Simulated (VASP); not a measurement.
Input of a VASP 6.6.1 run:

Contents of POSCAR:

```
IrS
1.0
    0.0000000000      2.4605182162      2.4605182162
    2.4605182162      0.0000000000      2.4605182162
    2.4605182162      2.4605182162      0.0000000000
Ir S
1 1
Direct
    0.5000000000      0.5000000000      0.5000000000
    0.0000000000      0.0000000000      0.0000000000
```

File INCAR.step1:

```
SYSTEM = IrS
PREC = Accurate
ENCUT = 620
ISMEAR = 0
SIGMA = 0.05
LREAL = .FALSE.
LASPH = .TRUE.
NELM = 200
LMAXMIX = 4
LDAU = .TRUE.
LDAUTYPE = 2
LDAUL = 2 -1
LDAUU = 4 0
LDAUJ = 0 0
NBANDS = 18
GGA = PE
ALGO = Normal
EDIFF = 1E-5
LWAVE = .TRUE.
LCHARG = .FALSE.
GGA_COMPAT = .FALSE.
```

INCAR.step2

```
SYSTEM = IrS
PREC = Accurate
ENCUT = 620
EDIFF = 1E-6
ISMEAR = 0
SIGMA = 0.05
LREAL = .FALSE.
LASPH = .TRUE.
NELM = 200
ALGO = Normal
ISIF = 2
LWAVE = .FALSE.
LCHARG = .FALSE.
LMAXMIX = 4
LDAU = .TRUE.
LDAUTYPE = 2
LDAUL = 2 -1
LDAUU = 4 0
LDAUJ = 0 0
LDAUPRINT = 1
METAGGA = R2SCAN
LMIXTAU = .TRUE.
NBANDS = 18
ISTART = 1
GGA_COMPAT = .FALSE.
```

KPOINTS

```
regular mesh
0
G
  12 12 12
  0 0 0
```

Potentials or basis: VASP PAW PBE potentials, release 64 (Ir_sv_GW, S).

The run is started by

```bash
$ cat potpaw_PBE.64/Ir_sv_GW/POTCAR potpaw_PBE.64/S/POTCAR > POTCAR
$ cp INCAR.step1 INCAR
$ mpirun -np 1 vasp_std > vasp.out
$ cp INCAR.step2 INCAR
$ mpirun -np 1 vasp_std > vasp.out
```

Problem. What does it give for the pressure?

Solution. 1.9 GPa.

Problem. Estimate the band gap on the k mesh.

Solution. Zero (an odd number of electrons rules out a gap without spin polarisation).

Eigenvalues of the final occupation matrices:
```tsv
site	spin	trace	eigenvalues
site 1 d	1	3.35	0.44 0.44 0.83 0.83 0.83
site 1 d	2	3.35	0.44 0.44 0.83 0.83 0.83
```

Caveat: the PAW data sets were made with another functional, which shifts forces and pressure a little; spin-orbit coupling is left out, which moves the levels of the heavy elements; an odd number of electrons without spin polarisation forces a metal; a magnetic or distorted state may lie lower; U without spin polarisation on a metal has little footing.

Run time: the r2SCAN+U single point behind this (2 atoms in its input) took 3.6 min of wall time on one MPI rank of Intel Xeon Platinum 8259CL (Skylake/Cascade Lake). The host was shared, so the time is rough.
